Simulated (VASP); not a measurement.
# Ir (Pm-3m) in VASP: further runs

Runs on Ir. Level: PBE. Tasks: single point, relaxation of cell and atoms.

All numbers are computed with VASP 6.6.1; they aren't measurements. Logs are shortened: lines on timing, memory, paths and dates and some standing lists are left out, and cuts for length are marked.

### Step 1. The cell of the first run

Symmetry: Pm-3m, No. 221, cubic system. The conventional cell has a = 2.571 Å, b = 2.571 Å, c = 2.571 Å, α = 90.00°, β = 90.00°, γ = 90.00°. Within 3.4 Å of Ir (site symmetry m-3m) lie 6 Ir at 2.57 Å.

The cell was generated, and may not be a known phase.

### Step 2. Single point, PBE

The input, INCAR:

```
PREC = Accurate
ENCUT = 500
EDIFF = 1E-6
ISMEAR = 0
SIGMA = 0.1
LREAL = F
LASPH = T
NELM = 120
ALGO = Normal
ISIF = 2
LWAVE = F
LCHARG = T
GGA = PE
LELF = T
LVHAR = T
NBANDS = 10
GGA_COMPAT = F
```

The input, KPOINTS:

```
regular mesh
0
Gamma
  22 22 22
```

The input, POSCAR:

```
Ir
1.0
    2.5706608989      0.0000000000      0.0000000000
    0.0000000000      2.5706608989      0.0000000000
    0.0000000000      0.0000000000      2.5706608989
Ir
1
Direct
    0.0000000000      0.0000000000      0.0000000000
```

Potentials or basis: VASP PAW PBE potentials, release 64 (Ir).

Started as:

```bash
$ cat potpaw_PBE.64/Ir/POTCAR > POTCAR
$ mpirun -np 1 vasp_std > vasp.out
```

OUTCAR:

```text
PREC = Accurate
   ENCUT = 500
   EDIFF = 1E-6
   ISMEAR = 0
   LREAL = F
   LASPH = T
   NELM = 120
   ISIF = 2
   GGA = PE

 ion  position               nearest neighbor table
   1  0.000  0.000  0.000-

  LATTYP: Found a simple cubic cell.
 ALAT       =     2.5706608989

  Lattice vectors:

 A1 = (   2.5706608989,   0.0000000000,   0.0000000000)
 A2 = (   0.0000000000,   2.5706608989,   0.0000000000)
 A3 = (   0.0000000000,   0.0000000000,   2.5706608989)

Analysis of symmetry for initial positions (statically):
=====================================================================
 Subroutine PRICEL returns:
 Original cell was already a primitive cell.

 Routine SETGRP: Setting up the symmetry group for a
 simple cubic supercell.

 Subroutine GETGRP returns: Found 48 space group operations
 (whereof 48 operations were pure point group operations)
 out of a pool of 48 trial point group operations.

The static configuration has the point symmetry O_h .

Analysis of symmetry for dynamics (positions and initial velocities):
=====================================================================
 Subroutine PRICEL returns:
 Original cell was already a primitive cell.

 Routine SETGRP: Setting up the symmetry group for a
 simple cubic supercell.

 Subroutine GETGRP returns: Found 48 space group operations
 (whereof 48 operations were pure point group operations)
 out of a pool of 48 trial point group operations.

The dynamic configuration has the point symmetry O_h .

 Subroutine INISYM returns: Found 48 space group operations
 (whereof 48 operations are pure point group operations),
 and found     1 'primitive' translations

----------------------------------------------------------------------------------------

                                     Primitive cell

  volume of cell :      16.9877

  direct lattice vectors                    reciprocal lattice vectors
     2.570660899  0.000000000  0.000000000     0.389005022  0.000000000  0.000000000
     0.000000000  2.570660899  0.000000000     0.000000000  0.389005022  0.000000000
     0.000000000  0.000000000  2.570660899     0.000000000  0.000000000  0.389005022

  length of vectors
     2.570660899  2.570660899  2.570660899     0.389005022  0.389005022  0.389005022

  position of ions in fractional coordinates (direct lattice)
     0.000000000  0.000000000  0.000000000

  ion indices of the primitive-cell ions
   primitive index   ion index
                 1           1

----------------------------------------------------------------------------------------

 KPOINTS: regular mesh

Automatic generation of k-mesh.
 Grid dimensions read from file:
 generate k-points for:   22   22   22

 Generating k-lattice:

  Cartesian coordinates                     Fractional coordinates (reciprocal lattice)
     0.017682046  0.000000000  0.000000000     0.045454545  0.000000000  0.000000000
     0.000000000  0.017682046  0.000000000     0.000000000  0.045454545  0.000000000
     0.000000000  0.000000000  0.017682046     0.000000000  0.000000000  0.045454545

  Length of vectors
     0.017682046  0.017682046  0.017682046

  Shift w.r.t. Gamma in fractional coordinates (k-lattice)
     0.000000000  0.000000000  0.000000000

 Subroutine IBZKPT returns following result:
 ===========================================

 Found    364 irreducible k-points:

 Following reciprocal coordinates:
            Coordinates               Weight
  0.000000  0.000000  0.000000      1.000000
  0.045455  0.000000  0.000000      6.000000
  0.090909  0.000000  0.000000      6.000000
  0.136364  0.000000  0.000000      6.000000
  0.181818  0.000000  0.000000      6.000000
  0.227273  0.000000  0.000000      6.000000
[... 16 lines left out ...]
  0.500000  0.045455  0.000000     12.000000
  0.090909  0.090909  0.000000     12.000000
 [... further k-points ...]
   k-points           NKPTS =    364   k-points in BZ     NKDIM =    364   number of bands    NBANDS=     10
   number of dos      NEDOS =    301   number of ions     NIONS =      1
   total plane-waves  NPLWV =   8000
   dimension x,y,z NGX =    20 NGY =   20 NGZ =   20
   dimension x,y,z NGXF=    40 NGYF=   40 NGZF=   40
   ions per type =               1
   NGX,Y,Z   is equivalent  to a cutoff of  12.93, 12.93, 12.93 a.u.
   NGXF,Y,Z  is equivalent  to a cutoff of  25.87, 25.87, 25.87 a.u.
 SYSTEM =  unknown system
   PREC   = accura    normal or accurate (medium, high low for compatibility)
   ISTART =      0    job   : 0-new  1-cont  2-samecut
   ICHARG =      2    charge: 1-file 2-atom 10-const
   ISPIN  =      1    spin polarized calculation?
   LNONCOLLINEAR =      F non collinear calculations
   LSORBIT =      F    spin-orbit coupling
   LASPH  =      T    aspherical Exc in radial PAW
   ENCUT  =  500.0 eV  36.75 Ry    6.06 a.u.   4.69  4.69  4.69*2*pi/ulx,y,z
   NELM   =    120;   NELMIN=  2; NELMDL= -5     # of ELM steps
   EDIFF  = 0.1E-05   stopping-criterion for ELM
   LREAL  =      F    real-space projection
   EDIFFG = 0.1E-04   stopping-criterion for IOM
   NSW    =      0    number of steps for IOM
   IBRION =     -1    ionic relax: 0-MD 1-quasi-New 2-CG
   NFREE  =      0    steps in history (QN), initial steepest desc. (CG)
   ISIF   =      2    stress and relaxation
   ISYM   =      2    0-nonsym 1-usesym 2-fastsym
   POTIM  = 0.5000    time-step for ionic-motion
   TEBEG  =    0.0;   TEEND  =   0.0 temperature during run
   PSTRESS=    0.0 pullay stress
   NELECT =       9.0000    total number of electrons
   NUPDOWN=      -1.0000    fix difference up-down
   EMIN   =  10.00;   EMAX   =-10.00  energy-range for DOS
   EFERMI =   0.00;   METHOD = LEGACY
   ISMEAR =     0;   SIGMA  =   0.10  broadening in eV -4-tet -1-fermi 0-gaus
   EFERMI_NEDOS =   21; number of points for ismear=-14 and -15
   IALGO  =     38    algorithm
   IMIX   =      4    mixing-type and parameters
     AMIX     =   0.40;   BMIX     =  1.00
     AMIX_MAG =   1.60;   BMIX_MAG =  1.00
  volume/ion in A,a.u.               =      16.99       114.64
  Fermi-wavevector in a.u.,A,eV,Ry     =   1.324680  2.503282 23.875181  1.754776
  Thomas-Fermi vector in A             =   2.454197
   LORBIT       =      0    0 simple, 1 ext, 2 COOP (PROOUT), +10 PAW based schemes
   GGA     = PE    functional components
   LHFCALC =     F    Hartree Fock is set to
   AEXX    =    0.0000 exact exchange contribution
   IVDW    =     0    specifies the selected vdW correction
   LEPSILON=     F    determine dielectric tensor
   LRPA    =     F    only Hartree local field effects (RPA)
 non-spin polarized calculation
 Gauss-broadening in eV      SIGMA  =   0.10
  energy-cutoff  :      500.00
  volume of cell :       16.99
 maximum number of plane-waves:       449
 NGX is ok and might be reduce to    20

 number of electron       9.0000000 magnetization

 Free energy of the ion-electron system (eV)
  ---------------------------------------------------
  ext. energy  EPLUGINS =         0.00000000
  ---------------------------------------------------
  free energy    TOTEN  =        -7.86088523 eV

  energy without entropy =       -7.85214909  energy(sigma->0) =       -7.85651716

 E-fermi :   7.4222     XC(G=0): -12.7481

 val. band max:        7.4141338048   @ k =   0.3636   0.2273   0.0909
 cond. band min:       7.4245227094   @ k =   0.4091   0.4091   0.3182
 fundamental gap:      0.0103889046
 Fermi energy:         7.4221962638

 k-point     1 :       0.0000    0.0000    0.0000
  band No.  band energies     occupation
      1      -1.6577      2.00000
      2       1.5026      2.00000
      3       1.5026      2.00000
      4       8.7086      0.00000
      5       8.7086      0.00000
      6       8.7086      0.00000
      7      23.0116      0.00000
      8      23.0116      0.00000
      9      23.0116      0.00000
     10      28.9336      0.00000

 k-point     2 :       0.0455    0.0000    0.0000
  band No.  band energies     occupation
      1      -1.5933      2.00000
      2       1.5160      2.00000
      3       1.5640      2.00000
      4       8.6374      0.00000
      5       8.6374      0.00000
      6       8.7139      0.00000
      7      22.5566      0.00000
      8      23.1330      0.00000
      9      23.1330      0.00000
     10      29.2617      0.00000

 k-point     3 :       0.0909    0.0000    0.0000
  band No.  band energies     occupation
      1      -1.4065      2.00000
      2       1.5553      2.00000
      3       1.7499      2.00000
      4       8.4352      0.00000
      5       8.4352      0.00000
      6       8.7297      0.00000
      7      21.4877      0.00000
      8      23.4838      0.00000
      9      23.4838      0.00000
     10      29.8163      0.00000

 k-point     4 :       0.1364    0.0000    0.0000
  band No.  band energies     occupation
      1      -1.1170      2.00000
      2       1.6180      2.00000
      3       2.0652      2.00000
      4       8.1320      0.00000
      5       8.1320      0.00000
      6       8.7546      0.00000
      7      20.1949      0.00000
      8      24.0288      0.00000
      9      24.0288      0.00000
     10      29.1223      0.00000

 k-point     5 :       0.1818    0.0000    0.0000
  band No.  band energies     occupation
      1      -0.7543      2.00000
      2       1.6999      2.00000
      3       2.5138      2.00000
      4       7.7666      0.00000
      5       7.7666      0.00000
      6       8.7868      0.00000
      7      18.8697      0.00000
      8      24.7211      0.00000
      9      24.7211      0.00000
     10      28.0044      0.00000

 k-point     6 :       0.2273    0.0000    0.0000
  band No.  band energies     occupation
      1      -0.3525      2.00000
      2       1.7951      2.00000
      3       3.0919      2.00000
      4       7.3777      1.47093
      5       7.3777      1.47093
      6       8.8238      0.00000
      7      17.5978      0.00000
      8      25.5113      0.00000
      9      25.5113      0.00000
     10      26.9646      0.00000

 k-point     7 :       0.2727    0.0000    0.0000
  band No.  band energies     occupation
      1       0.0559      2.00000
      2       1.8967      2.00000
      3       3.7788      2.00000
      4       6.9988      2.00000
      5       6.9988      2.00000
      6       8.8625      0.00000
      7      16.4265      0.00000
      8      26.0389      0.00000
      9      26.3531      0.00000
     10      26.3531      0.00000

 k-point     8 :       0.3182    0.0000    0.0000
  band No.  band energies     occupation
      1       0.4431      2.00000
      2       1.9964      2.00000
      3       4.5304      2.00000
      4       6.6568      2.00000
      5       6.6568      2.00000
      6       8.9000      0.00000
      7      15.3904      0.00000
      8      25.2512      0.00000
      9      27.2019      0.00000
     10      27.2019      0.00000

 k-point     9 :       0.3636    0.0000    0.0000
  band No.  band energies     occupation
      1       0.7843      2.00000
      2       2.0857      2.00000
      3       5.2779      2.00000
      4       6.3719      2.00000
      5       6.3719      2.00000
      6       8.9331      0.00000
      7      14.5221      0.00000
      8      24.6193      0.00000
      9      28.0094      0.00000
     10      28.0094      0.00000
[... 118 lines left out ...]
 k-point    19 :       0.3182    0.0455    0.0000
  band No.  band energies     occupation
      1       0.5101      2.00000
      2       2.0473      2.00000
      3       4.5012      2.00000
      4       6.6294      2.00000
      5       6.6655      2.00000
      6       8.8362      0.00000
      7      15.4742      0.00000
      8      25.1842      0.00000
      9      26.6629      0.00000
     10      27.3372      0.00000

 k-point    20 :       0.3636    0.0455    0.0000
  band No.  band energies     occupation
      1       0.8523      2.00000
      2       2.1377      2.00000
      3       5.1287      2.00000
      4       6.3812      2.00000
      5       6.4756      2.00000
      6       8.8701      0.00000
      7      14.5865      0.00000
      8      24.6410      0.00000
      9      27.2164      0.00000
     10      28.1518      0.00000

 k-point    21 :       0.4091    0.0455    0.0000
  band No.  band energies     occupation
      1       1.1246      2.00000
      2       2.2096      2.00000
      3       5.4499      2.00000
      4       6.1684      2.00000
      5       6.6102      2.00000
      6       8.8966      0.00000
      7      13.8953      0.00000
      8      24.2074      0.00000
      9      27.5752      0.00000
     10      28.8662      0.00000

 k-point    22 :       0.4545    0.0455    0.0000
  band No.  band energies     occupation
      1       1.3017      2.00000
      2       2.2562      2.00000
      3       5.4924      2.00000
      4       6.0371      2.00000
      5       6.9070      2.00000
      6       8.9135      0.00000
      7      13.4464      0.00000
      8      23.9375      0.00000
      9      27.5536      0.00000
     10      28.9226      0.00000

 k-point    23 :       0.5000    0.0455    0.0000
  band No.  band energies     occupation
      1       1.3635      2.00000
      2       2.2723      2.00000
      3       5.4838      2.00000
      4       5.9927      2.00000
      5       7.0429      2.00000
      6       8.9193      0.00000
      7      13.2888      0.00000
      8      23.8462      0.00000
      9      27.4663      0.00000
     10      28.9568      0.00000

 k-point    24 :       0.0909    0.0909    0.0000
  band No.  band energies     occupation
      1      -1.1522      2.00000
      2       1.7076      2.00000
      3       1.8940      2.00000
      4       8.1474      0.00000
      5       8.4112      0.00000
      6       8.5075      0.00000
      7      21.6402      0.00000
      8      22.2268      0.00000
      9      23.9593      0.00000
     10      29.7771      0.00000

 [... further k-points ...]
[... 5 lines left out ...]
  --------------------------------------------------------------------------------------
  -------------------------------------------------------------------------------------
  Total        0.0127228      0.0127228      0.0127228      0.0000000      0.0000000     -0.0000000
  in kB        1.1999362      1.1999362      1.1999362      0.0000000      0.0000000     -0.0000000
  external PRESSURE =       1.1999362 kB  Pullay stress =       0.0000000 kB

 VOLUME and BASIS-vectors are now :
 -----------------------------------------------------------------------------
  energy-cutoff  :      500.00
  volume of cell :       16.99
      direct lattice vectors                 reciprocal lattice vectors
     2.570660899  0.000000000  0.000000000     0.389005022  0.000000000  0.000000000
     0.000000000  2.570660899  0.000000000     0.000000000  0.389005022  0.000000000
     0.000000000  0.000000000  2.570660899     0.000000000  0.000000000  0.389005022

 POSITION                                       TOTAL-FORCE (eV/Angst)
 -----------------------------------------------------------------------------------
      0.00000      0.00000      0.00000         0.000000      0.000000      0.000000
 -----------------------------------------------------------------------------------
    total drift:                                0.000000      0.000000      0.000000

  FREE ENERGIE OF THE ION-ELECTRON SYSTEM (eV)
  ---------------------------------------------------
  free  energy   TOTEN  =        -7.8608852304 eV

  energy  without entropy=       -7.8521490886  energy(sigma->0) =       -7.85651716
```

Run time: 27 s. Hardware: 1 thread of Intel Xeon 8481C, shared host; peak memory 0.18 GiB.

Results:

```yaml
Free_energy: -7.8609 eV
Pressure: 0.1 GPa
Band_gap_on_the_k_mesh: zero (an odd number of electrons rules out a gap without spin polarisation)
```

Caveat: spin-orbit coupling is left out, which moves the levels of the heavy elements.

### Step 3. Relaxation of cell and atoms, PBE

This run uses another cell than the first one, of 16.94 Å³/atom.

The input, INCAR:

```
PREC     = Accurate       # precision mode
ENCUT    = 500            # plane-wave cutoff, eV
EDIFF    = 1E-7           # SCF threshold, eV
ISMEAR   = 0              # smearing method
SIGMA    = 0.1            # smearing width, eV
LREAL    = F              # projectors in reciprocal space
LASPH    = T              # aspherical terms in the spheres
NELM     = 120            # most SCF steps
ALGO     = Normal         # electronic algorithm
ISIF     = 3              # what is computed and relaxed
LWAVE    = F              # write WAVECAR
LCHARG   = F              # write CHGCAR
GGA      = PE             # functional
IBRION   = 2              # ionic algorithm
NSW      = 100            # ionic steps
EDIFFG   = -0.01          # ionic threshold
GGA_COMPAT= F            
NELMIN   = 4
```

The input, KPOINTS:

```
Automatic mesh
0
Gamma
  22 22 22
```

The input, POSCAR:

```
Ir
1.0
    2.5682182837      0.0000000000      0.0000000000
    0.0000000000      2.5682182837      0.0000000000
    0.0000000000      0.0000000000      2.5682182837
Ir
1
Direct
    0.0000000000      0.0000000000      0.0000000000
```

Potentials or basis: VASP PAW PBE potentials, release 64 (Ir).

Started as:

```bash
$ cat potpaw_PBE.64/Ir/POTCAR > POTCAR
$ mpirun -np 1 vasp_std > vasp.out
```

It took 83 s on 1 thread of Intel Xeon (Emerald Rapids), shared host; peak memory 0.17 GiB.

The run converged. Its results:

```
Free energy                           : -7.8609 eV
Relaxed volume                        : 17.00 Å³/atom
Relaxed cell                          : a = 2.571 Å, b = 2.571 Å, c = 2.571 Å, α = 90.00°, β = 90.00°, γ = 90.00°
Space group after relaxing (to 0.1 Å) : Pm-3m (No. 221)
Energy gained by relaxing             : 0.1 meV/atom
Ionic steps                           : 3
Pressure after relaxing               : 0.0 GPa
Band gap on the k mesh                : zero (an odd number of electrons rules out a gap without spin polarisation)
```

Step by step:
```csv
step,energy change (eV),largest force (eV/Å),pressure (GPa),volume (Å³)
1,0.0000,0.0000,0.83,16.94
2,0.0010,0.0000,-2.26,17.16
3,-0.0001,0.0000,0.01,17.00
```

Final structure:
```yaml
crystal:
  lattice:
    - [2.57106, 0.00000, 0.00000]
    - [0.00000, 2.57106, 0.00000]
    - [0.00000, 0.00000, 2.57106]
  atoms:
    - { symbol: Ir, position: [0.00000, 0.00000, 0.00000] }
```

Levels at points of the mesh, in eV from the Fermi level:
```csv
k point,band 1,band 2,band 3,band 4,band 5,band 6,band 7,band 8
"(0.00, 0.00, 0.00)",-9.08,-5.92,-5.92,1.29,1.29,1.29,15.59,15.59
"(0.50, 0.00, 0.00)",-6.13,-5.20,-1.44,-1.44,-0.87,1.56,5.86,16.36
"(0.50, 0.50, 0.00)",-6.34,-4.67,-0.92,-0.92,3.32,4.52,4.52,11.27
"(0.50, 0.50, 0.50)",-5.11,-5.11,-5.11,3.51,3.51,9.32,10.73,10.73
```

Caveat: spin-orbit coupling is left out, which moves the levels of the heavy elements.
